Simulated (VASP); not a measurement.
# Hf2ZrGe2 (P-3m1) in VASP: a series of runs

The runs below take Hf2ZrGe2 through single point, with PBE.

Everything below comes from runs of VASP 6.6.1. Logs are shortened: lines on timing, memory, paths and dates and some standing lists are left out, and cuts for length are marked.

### Step 1. The cell of the first run

Symmetry: P-3m1, No. 164, trigonal system. The conventional cell has a = 3.198 Å, b = 3.198 Å, c = 11.943 Å, α = 90.00°, β = 90.00°, γ = 120.00°. Zr (site symmetry -3m) has 6 Hf at 3.17 Å and 6 Zr at 3.20 Å within 4.2 Å. Hf (site symmetry 3m) has 3 Ge at 2.84 Å and 3 Zr at 3.17 Å and 6 Hf at 3.20 Å within 3.7 Å. Ge (site symmetry 3m) has 7 Ge at 2.47 to 3.20 Å and 3 Hf at 2.84 Å within 3.3 Å.

The cell was generated, and may not be a known phase.

### Step 2. Single point, PBE

Input file INCAR:

```
SYSTEM = Hf2ZrGe2
PREC     = Accurate       ! precision mode
ENCUT    = 500            ! plane-wave cutoff, eV
EDIFF    = 1E-6           ! SCF threshold, eV
ISMEAR   = 0              ! smearing method
SIGMA    = 0.2            ! smearing width, eV
LREAL    = .FALSE.        ! projectors in reciprocal space
LASPH    = .TRUE.         ! aspherical terms in the spheres
NELM     = 120            ! most SCF steps
ALGO     = Normal         ! electronic algorithm
ISIF     = 2              ! what is computed and relaxed
LWAVE    = .FALSE.        ! write WAVECAR
LCHARG   = .FALSE.        ! write CHGCAR
GGA      = PE             ! functional
NBANDS   = 38             ! bands
GGA_COMPAT= .FALSE.
```

Input file KPOINTS:

```
Automatic mesh
0
G
  5 5 2
  0 0 0
```

Input file POSCAR:

```
Hf2ZrGe2
1.0
    3.1975894386     -0.0000000025      0.0000000000
   -1.5987947172      2.7691936860      0.0000000000
    0.0000000000      0.0000000000     11.9425389531
Zr Hf Ge
1 2 2
Direct
    0.0000000000      0.0000000000      0.0000000000
    0.3333333333      0.6666666667      0.2160719966
    0.6666666667      0.3333333333      0.7839280034
    0.0000000000      0.0000000000      0.3965000013
    0.0000000000      0.0000000000      0.6034999987
```

Potentials or basis: VASP PAW PBE potentials, release 64 (Zr_sv, Hf_pv, Ge_d).

Command:

```console
cat potpaw_PBE.64/Zr_sv/POTCAR potpaw_PBE.64/Hf_pv/POTCAR potpaw_PBE.64/Ge_d/POTCAR > POTCAR
mpirun -np 1 vasp_std > vasp.out
```

OUTCAR:

```text
SYSTEM = Hf2ZrGe2
   PREC = Accurate
   ENCUT = 500
   EDIFF = 1E-6
   ISMEAR = 0
   LREAL = .FALSE.
   LASPH = .TRUE.
   NELM = 120
   ISIF = 2
   GGA = PE

 ion  position               nearest neighbor table
   1  0.000  0.000  0.000-   2 3.17   3 3.17   3 3.17   2 3.17   3 3.17   2 3.17
   2  0.333  0.667  0.216-   4 2.84   4 2.84   4 2.84   1 3.17   1 3.17   1 3.17
   3  0.667  0.333  0.784-   5 2.84   5 2.84   5 2.84   1 3.17   1 3.17   1 3.17
   4  0.000  0.000  0.397-   5 2.47   2 2.84   2 2.84   2 2.84
   5  0.000  0.000  0.603-   4 2.47   3 2.84   3 2.84   3 2.84

  LATTYP: Found a hexagonal cell.
 ALAT       =     3.1975894386
 C/A-ratio  =     3.7348568922

  Lattice vectors:

 A1 = (   3.1975894386,  -0.0000000025,   0.0000000000)
 A2 = (  -1.5987947172,   2.7691936860,   0.0000000000)
 A3 = (   0.0000000000,   0.0000000000,  11.9425389531)

Analysis of symmetry for initial positions (statically):
=====================================================================
 Subroutine PRICEL returns:
 Original cell was already a primitive cell.

 Routine SETGRP: Setting up the symmetry group for a
 hexagonal supercell.

 Subroutine GETGRP returns: Found 12 space group operations
 (whereof 12 operations were pure point group operations)
 out of a pool of 24 trial point group operations.

The static configuration has the point symmetry D_3d.

Analysis of symmetry for dynamics (positions and initial velocities):
=====================================================================
 Subroutine PRICEL returns:
 Original cell was already a primitive cell.

 Routine SETGRP: Setting up the symmetry group for a
 hexagonal supercell.

 Subroutine GETGRP returns: Found 12 space group operations
 (whereof 12 operations were pure point group operations)
 out of a pool of 24 trial point group operations.

The dynamic configuration has the point symmetry D_3d.

 Subroutine INISYM returns: Found 12 space group operations
 (whereof 12 operations are pure point group operations),
 and found     1 'primitive' translations

----------------------------------------------------------------------------------------

                                     Primitive cell

  volume of cell :     105.7481

  direct lattice vectors                    reciprocal lattice vectors
     3.197589439 -0.000000003  0.000000000     0.312735584  0.180557973  0.000000000
    -1.598794717  2.769193686  0.000000000     0.000000000  0.361115947  0.000000000
     0.000000000  0.000000000 11.942538953     0.000000000  0.000000000  0.083734288

  length of vectors
     3.197589439  3.197589439 11.942538953     0.361115947  0.361115947  0.083734288

  position of ions in fractional coordinates (direct lattice)
     0.000000000  0.000000000  0.000000000
     0.333333333  0.666666667  0.216071997
     0.666666667  0.333333333  0.783928003
     0.000000000  0.000000000  0.396500001
     0.000000000  0.000000000  0.603499999

  ion indices of the primitive-cell ions
   primitive index   ion index
                 1           1
                 2           2
                 3           3
                 4           4
                 5           5

----------------------------------------------------------------------------------------

 KPOINTS: Automatic mesh

Automatic generation of k-mesh.
 Grid dimensions read from file:
 generate k-points for:    5    5    2

 Generating k-lattice:

  Cartesian coordinates                     Fractional coordinates (reciprocal lattice)
     0.062547117  0.036111595  0.000000000     0.200000000  0.000000000  0.000000000
     0.000000000  0.072223189  0.000000000     0.000000000  0.200000000  0.000000000
     0.000000000  0.000000000  0.041867144     0.000000000  0.000000000  0.500000000

  Length of vectors
     0.072223189  0.072223189  0.041867144

  Shift w.r.t. Gamma in fractional coordinates (k-lattice)
     0.000000000  0.000000000  0.000000000

 Subroutine IBZKPT returns following result:
 ===========================================

 Found     10 irreducible k-points:

 Following reciprocal coordinates:
            Coordinates               Weight
  0.000000  0.000000  0.000000      1.000000
  0.200000  0.000000  0.000000      6.000000
  0.400000  0.000000  0.000000      6.000000
  0.200000  0.200000  0.000000      6.000000
  0.400000  0.200000  0.000000      6.000000
  0.000000  0.000000  0.500000      1.000000
  0.200000  0.000000  0.500000      6.000000
  0.400000  0.000000  0.500000      6.000000
  0.200000  0.200000  0.500000      6.000000
  0.400000  0.200000  0.500000      6.000000
   k-points           NKPTS =     10   k-points in BZ     NKDIM =     10   number of bands    NBANDS=     38
   number of dos      NEDOS =    301   number of ions     NIONS =      5
   total plane-waves  NPLWV =  51840
   dimension x,y,z NGX =    24 NGY =   24 NGZ =   90
   dimension x,y,z NGXF=    48 NGYF=   48 NGZF=  180
   ions per type =               1   2   2
   NGX,Y,Z   is equivalent  to a cutoff of  12.48, 12.48, 12.53 a.u.
   NGXF,Y,Z  is equivalent  to a cutoff of  24.96, 24.96, 25.06 a.u.
 SYSTEM =  Hf2ZrGe2
   PREC   = accura    normal or accurate (medium, high low for compatibility)
   ISTART =      0    job   : 0-new  1-cont  2-samecut
   ICHARG =      2    charge: 1-file 2-atom 10-const
   ISPIN  =      1    spin polarized calculation?
   LNONCOLLINEAR =      F non collinear calculations
   LSORBIT =      F    spin-orbit coupling
   LASPH  =      T    aspherical Exc in radial PAW
   ENCUT  =  500.0 eV  36.75 Ry    6.06 a.u.   5.83  5.83 21.77*2*pi/ulx,y,z
   NELM   =    120;   NELMIN=  2; NELMDL= -5     # of ELM steps
   EDIFF  = 0.1E-05   stopping-criterion for ELM
   LREAL  =      F    real-space projection
   EDIFFG = 0.1E-04   stopping-criterion for IOM
   NSW    =      0    number of steps for IOM
   IBRION =     -1    ionic relax: 0-MD 1-quasi-New 2-CG
   NFREE  =      0    steps in history (QN), initial steepest desc. (CG)
   ISIF   =      2    stress and relaxation
   ISYM   =      2    0-nonsym 1-usesym 2-fastsym
   POTIM  = 0.5000    time-step for ionic-motion
   TEBEG  =    0.0;   TEEND  =   0.0 temperature during run
   PSTRESS=    0.0 pullay stress
   NELECT =      60.0000    total number of electrons
   NUPDOWN=      -1.0000    fix difference up-down
   EMIN   =  10.00;   EMAX   =-10.00  energy-range for DOS
   EFERMI =   0.00;   METHOD = LEGACY
   ISMEAR =     0;   SIGMA  =   0.20  broadening in eV -4-tet -1-fermi 0-gaus
   EFERMI_NEDOS =   21; number of points for ismear=-14 and -15
   IALGO  =     38    algorithm
   IMIX   =      4    mixing-type and parameters
     AMIX     =   0.40;   BMIX     =  1.00
     AMIX_MAG =   1.60;   BMIX_MAG =  1.00
  volume/ion in A,a.u.               =      21.15       142.72
  Fermi-wavevector in a.u.,A,eV,Ry     =   1.355297  2.561139 24.991574  1.836829
  Thomas-Fermi vector in A             =   2.482396
   LORBIT       =      0    0 simple, 1 ext, 2 COOP (PROOUT), +10 PAW based schemes
   GGA     = PE    functional components
   LHFCALC =     F    Hartree Fock is set to
   AEXX    =    0.0000 exact exchange contribution
   IVDW    =     0    specifies the selected vdW correction
   LEPSILON=     F    determine dielectric tensor
   LRPA    =     F    only Hartree local field effects (RPA)
 non-spin polarized calculation
 Gauss-broadening in eV      SIGMA  =   0.20
  energy-cutoff  :      500.00
  volume of cell :      105.75
 maximum number of plane-waves:      2702
 NGX is ok and might be reduce to    24

 number of electron      60.0000039 magnetization

 Free energy of the ion-electron system (eV)
  ---------------------------------------------------
  ext. energy  EPLUGINS =         0.00000000
  ---------------------------------------------------
  free energy    TOTEN  =       -37.60555167 eV

  energy without entropy =      -37.49515176  energy(sigma->0) =      -37.55035172

 E-fermi :   6.2283     XC(G=0): -11.2028

 val. band max:        6.1729140496   @ k =   0.4000   0.0000   0.5000
 cond. band min:       6.2569694229   @ k =   0.4000   0.2000   0.5000
 fundamental gap:      0.0840553732
 Fermi energy:         6.2282833658

 k-point     1 :       0.0000    0.0000    0.0000
  band No.  band energies     occupation
      1     -42.2936      2.00000
      2     -24.3604      2.00000
      3     -24.3403      2.00000
      4     -23.9489      2.00000
      5     -23.9489      2.00000
      6     -23.9487      2.00000
[... 30 lines left out ...]
     37       9.4739      0.00000
     38       9.7650      0.00000

 k-point     2 :       0.2000    0.0000    0.0000
  band No.  band energies     occupation
      1     -42.2607      2.00000
      2     -24.3243      2.00000
      3     -24.3122      2.00000
      4     -24.1518      2.00000
      5     -24.1493      2.00000
      6     -23.9957      2.00000
[... 30 lines left out ...]
     37       8.8513      0.00000
     38       9.2801      0.00000

 k-point     3 :       0.4000    0.0000    0.0000
  band No.  band energies     occupation
      1     -42.2068      2.00000
      2     -24.4654      2.00000
      3     -24.4599      2.00000
      4     -24.2690      2.00000
      5     -24.2625      2.00000
      6     -24.0704      2.00000
[... 30 lines left out ...]
     37      10.2913      0.00000
     38      10.4078      0.00000

 k-point     4 :       0.2000    0.2000    0.0000
  band No.  band energies     occupation
      1     -42.2172      2.00000
      2     -24.3558      2.00000
      3     -24.3514      2.00000
      4     -24.2770      2.00000
      5     -24.2743      2.00000
      6     -24.1098      2.00000
[... 30 lines left out ...]
     37       8.8774      0.00000
     38       9.9432      0.00000
[... 129 lines left out ...]
      4     -24.2690      2.00000
      5     -24.2625      2.00000
      6     -24.0704      2.00000
[... 30 lines left out ...]
     37      10.1197      0.00000
     38      10.9405      0.00000

 k-point     9 :       0.2000    0.2000    0.5000
  band No.  band energies     occupation
      1     -42.2172      2.00000
      2     -24.3558      2.00000
      3     -24.3514      2.00000
      4     -24.2771      2.00000
      5     -24.2743      2.00000
      6     -24.1098      2.00000
[... 30 lines left out ...]
     37       9.1520      0.00000
     38       9.3659      0.00000

 k-point    10 :       0.4000    0.2000    0.5000
  band No.  band energies     occupation
      1     -42.1901      2.00000
      2     -24.4504      2.00000
      3     -24.4454      2.00000
      4     -24.2516      2.00000
      5     -24.2474      2.00000
      6     -24.2082      2.00000
[... 30 lines left out ...]
     37       9.0600      0.00000
     38       9.9931      0.00000

------------------------ aborting loop because EDIFF is reached ----------------------------------------

  FORCE on cell =-STRESS in cart. coord.  units (eV):
  Direction    XX          YY          ZZ          XY          YZ          ZX
  --------------------------------------------------------------------------------------
  -------------------------------------------------------------------------------------
  Total       -0.1409450     -0.1409450     -0.0585693      0.0000000     -0.0000000      0.0000000
  in kB       -2.1354403     -2.1354403     -0.8873770      0.0000000     -0.0000000      0.0000000
  external PRESSURE =      -1.7194192 kB  Pullay stress =       0.0000000 kB

 VOLUME and BASIS-vectors are now :
 -----------------------------------------------------------------------------
  energy-cutoff  :      500.00
  volume of cell :      105.75
      direct lattice vectors                 reciprocal lattice vectors
     3.197589439 -0.000000003  0.000000000     0.312735584  0.180557973  0.000000000
    -1.598794717  2.769193686  0.000000000     0.000000000  0.361115947  0.000000000
     0.000000000  0.000000000 11.942538953     0.000000000  0.000000000  0.083734288

 POSITION                                       TOTAL-FORCE (eV/Angst)
 -----------------------------------------------------------------------------------
      0.00000      0.00000      0.00000         0.000000      0.000000      0.000000
      0.00000      1.84613      2.58045        -0.000000      0.000000     -0.004799
      1.59879      0.92306      9.36209         0.000000     -0.000000      0.004799
      0.00000      0.00000      4.73522        -0.000000     -0.000000     -0.019915
      0.00000      0.00000      7.20732         0.000000      0.000000      0.019915
 -----------------------------------------------------------------------------------
    total drift:                               -0.000000     -0.000000      0.000000

  FREE ENERGIE OF THE ION-ELECTRON SYSTEM (eV)
  ---------------------------------------------------
  free  energy   TOTEN  =       -37.6055516687 eV

  energy  without entropy=      -37.4951517616  energy(sigma->0) =      -37.55035172
```

It took 52 s on 1 thread of Intel Xeon (Emerald Rapids), shared host; peak memory 0.23 GiB.

What came out:

* Free energy: -37.6056 eV
* Pressure: -0.2 GPa
* Largest force: 0.020 eV/Å
* Band gap on the k mesh: zero (bands 30 and 31 overlap by 1.89 eV)

Forces in eV/Å, atoms in the order of the input:
```
Zr   0.000  0.000  0.000
Hf   0.000  0.000 -0.005
Hf   0.000  0.000  0.005
Ge   0.000  0.000 -0.020
Ge   0.000  0.000  0.020
```

Stress tensor (GPa, compression positive):
```
-0.21  0.00  0.00
 0.00 -0.21  0.00
 0.00  0.00 -0.09
```

Caveat: the k points lie up to 0.45 Å⁻¹ apart, too coarse for converged energies and pressures of a metal; spin-orbit coupling is left out, which moves the levels of the heavy elements.

### Step 3. Single point, PBE

This run uses another cell than the first one, of 21.32 Å³/atom.

Input file INCAR:

```
SYSTEM = Hf2ZrGe2
  PREC = Accurate
  ENCUT = 500
  EDIFF = 1E-6
  ISMEAR = 0
  SIGMA = 0.2
  LREAL = .FALSE.
  LASPH = .TRUE.
  NELM = 120
  ALGO = Normal
  ISIF = 2
  LWAVE = .FALSE.
  LCHARG = .FALSE.
  GGA = PE
  NBANDS = 38
  GGA_COMPAT = .FALSE.
```

Input file KPOINTS:

```
regular mesh
0
G
  5 5 3
  0 0 0
```

Input file POSCAR:

```
Hf2ZrGe2
1.0
    4.0889727876      0.0000000000      0.0000000000
   -2.0444863938      3.5411543095      0.0000000000
    0.0000000000      0.0000000000      7.3608138090
Zr Hf Ge
1 2 2
Direct
    0.0000000000      0.0000000000      0.0000000000
    0.3333333333      0.6666666667      0.6362132443
    0.6666666667      0.3333333333      0.3637867557
    0.3333333333      0.6666666667      0.2016208789
    0.6666666667      0.3333333333      0.7983791211
```

Potentials or basis: VASP PAW PBE potentials, release 64 (Zr_sv, Hf_pv, Ge_d).

Command:

```console
cat potpaw_PBE.64/Zr_sv/POTCAR potpaw_PBE.64/Hf_pv/POTCAR potpaw_PBE.64/Ge_d/POTCAR > POTCAR
mpirun -np 1 vasp_std > vasp.out
```

Wall time 72 s (1 thread of Intel Xeon 8481C, shared host); peak memory 0.23 GiB.

The run converged. Its results:

```yaml
Free_energy: -39.4390 eV
Pressure: -0.2 GPa
Largest_force: 0.022 eV/Å
Band_gap_on_the_k_mesh: zero (bands 30 and 31 overlap by 0.53 eV)
```

Forces on the atoms (eV/Å):
```
Zr   0.000  0.000  0.000
Hf   0.000  0.000 -0.011
Hf   0.000  0.000  0.011
Ge   0.000  0.000  0.022
Ge   0.000  0.000 -0.022
```

Levels at points of the mesh, in eV from the Fermi level:
```csv
k point,band 26,band 27,band 28,band 29,band 30,band 31,band 32,band 33,band 34,band 35
"(0.00, 0.00, 0.00)",-1.75,-1.63,-1.63,-0.63,-0.63,0.52,1.78,1.78,2.42,2.42
```

Caveat: spin-orbit coupling is left out, which moves the levels of the heavy elements.

The gap in the log of VASP goes by the Fermi energy; the results here count the filled bands.